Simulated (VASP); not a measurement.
Crystal: Pd.

```
Pd
1.0
     2.63944    0.00000    0.00000
     0.00000    2.63944    0.00000
     0.00000    0.00000    2.56065
Pd
1
Direct
  0.00000 0.00000 0.00000
```

This cell differs from its parent crystal: z stretched by -2 % at fixed volume.

Base run:

```yaml
Program: VASP 6.6.1
Functional: PBE
Potentials_or_basis: VASP PAW PBE potentials, release 64 (Pd)
Cutoff: 500 eV
k_mesh: 13 × 13 × 13
Occupations: fermi-dirac, width 0.03 eV
Spin: no spin polarisation
```

Its results: band gap on the k mesh zero (bands 5 and 6 overlap by 1.79 eV); pressure 0.0 GPa.

Task: The run is repeated on the same cell with these changes: cutoff from 500 eV to 400 eV; further incar settings from ALGO = Normal; EDIFF = 1e-06; NBANDS = 11 to ALGO = Normal; EDIFF = 1e-08; NBANDS = 11. What comes out?

Result: Band gap on the k mesh zero (bands 5 and 6 overlap by 1.79 eV); pressure -0.4 GPa.

Caveats: the stress differs along the axes, from -3 to 6 GPa (at least some runs); the stress differs along the axes, from -3 to 5 GPa (at least some runs).

Of two timed runs behind this, the shorter needed 15 s of wall time and the longer 22 s, on one MPI rank of Intel Xeon 8481C. Of these: PBE single point, 15 s. Launch command: `mpirun -np 1 vasp_std > vasp.out`. The hosts were shared, so the times are rough.
